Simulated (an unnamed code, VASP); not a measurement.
## One calculation of Bi3Te2, two programs

```
Bi Te
1.0
     5.54560    0.00000    0.00000
    -2.77280    4.80263    0.00000
     0.00000    0.00000    6.84168
Bi Te
3 2
Direct
  0.00000 0.00000 0.00000
  0.33333 0.66667 0.74979
  0.66667 0.33333 0.25021
  0.33333 0.66667 0.21126
  0.66667 0.33333 0.78874
```

Alike in both runs: task relaxation of cell and atoms; functional PBE; k mesh 6 × 6 × 4; occupations gaussian, width 0.1 eV; no spin polarisation.

```csv
,VASP,unnamed code
version,VASP 6.6.1,unnamed code
potentials or method,"VASP PAW PBE potentials, release 64 (Bi_d, Te)","scalar-relativistic, plane waves, PAW"
plane-wave cutoff (eV),600,420
valence electrons in the cell,57,77
```

The unnamed code gave:

```
gap on the k mesh at the Fermi level, each at its own relaxed structure (eV)  : none
relaxed volume (Å³/atom)                                                      : 36.16
relaxed length of the cell vector where the two differ most in proportion (Å) : 5.679
```

Problem. Which values does VASP return?

Solution. gap on the k mesh at the Fermi level, each at its own relaxed structure (eV): none; relaxed volume (Å³/atom): 36.07; relaxed length of the cell vector where the two differ most in proportion (Å): 5.668.

A gap of «none» marks a metal or a gap that the smearing closes. VASP's potentials hold 57 valence electrons a cell and the unnamed code's 77, so a difference there can come from the potentials and not from the codes.

Neither program's run includes spin-orbit coupling.

Cost of the runs:

- unnamed code: 25 s of wall time on 1 thread of an Intel Xeon 6975P-C (Granite Rapids), started by `dft run input.yaml --threads 1 --pin off --max-ram 2560MiB --backend cpu --events-out ev --progress --plain --runs-dir out`.

Each time is that of a single run on a shared host, so it is rough. The unnamed code's time covers its whole relaxation, of 4 steps. The unnamed code was a development build.
